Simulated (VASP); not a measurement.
Here is a VASP 6.6.1 calculation.

The input POSCAR:

```
Tc
1.0
    2.7400000000      0.0000000000      0.0000000000
   -1.3700000000      2.3729096064      0.0000000000
    0.0000000000      0.0000000000      4.3980000000
Tc
2
Direct
    0.6666666667      0.3333333333      0.7500000000
    0.3333333333      0.6666666667      0.2500000000
```

The input INCAR.step1:

```
GGA      = RE             # functional
ISMEAR   = 1              # smearing method
SIGMA    = 0.1            # smearing width, eV
LWAVE    = F              # write WAVECAR
LCHARG   = T              # write CHGCAR
NBANDS   = 29             # bands
PREC     = Accurate       # precision mode
LASPH    = T              # aspherical terms in the spheres
LREAL    = F              # projectors in reciprocal space
ALGO     = Normal         # electronic algorithm
EDIFF    = 1E-6           # SCF threshold, eV
NELM     = 120            # most SCF steps
GGA_COMPAT= F            
ENCUT    = 520            # plane-wave cutoff, eV
LMAXMIX  = 4              # l up to which the mixer works
```

The input KPOINTS.step1:

```
k-points
0
Gamma
  13 13 7
```

Contents of INCAR.step2:

```
GGA      = RE             # functional
ISMEAR   = -5             # smearing method
LWAVE    = F              # write WAVECAR
LCHARG   = F              # write CHGCAR
NBANDS   = 29             # bands
PREC     = Accurate       # precision mode
LASPH    = T              # aspherical terms in the spheres
LREAL    = F              # projectors in reciprocal space
ALGO     = Normal         # electronic algorithm
EDIFF    = 1E-6           # SCF threshold, eV
NELM     = 120            # most SCF steps
GGA_COMPAT= F            
ENCUT    = 520            # plane-wave cutoff, eV
LMAXMIX  = 4              # l up to which the mixer works
NEDOS    = 4001           # points of the DOS
LORBIT   = 11             # projections on sites
EMIN     = -4.3007      
EMAX     = 20.6993      
ICHARG   = 11             # starting density
```

File KPOINTS.step2:

```
Automatic mesh
0
Gamma
  34 34 18
  0 0 0
```

Potentials or basis: VASP PAW PBE potentials, release 64 (Tc_pv).

Command:

```console
$ cat potpaw_PBE.64/Tc_pv/POTCAR > POTCAR
$ cp INCAR.step1 INCAR
$ cp KPOINTS.step1 KPOINTS
$ mpirun -np 1 vasp_std > vasp.out
$ cp INCAR.step2 INCAR
$ cp KPOINTS.step2 KPOINTS
$ mpirun -np 1 vasp_std > vasp.out
```

(1) Predict the density of states at the Fermi level.

Results:

(1) 0.94 states/eV/atom.

Timing: the VASP run behind this (2 atoms in its input) needed 8.6 min on one MPI rank of Intel Xeon Platinum 8375C (Ice Lake). The host was shared with other jobs, which can slow a run.
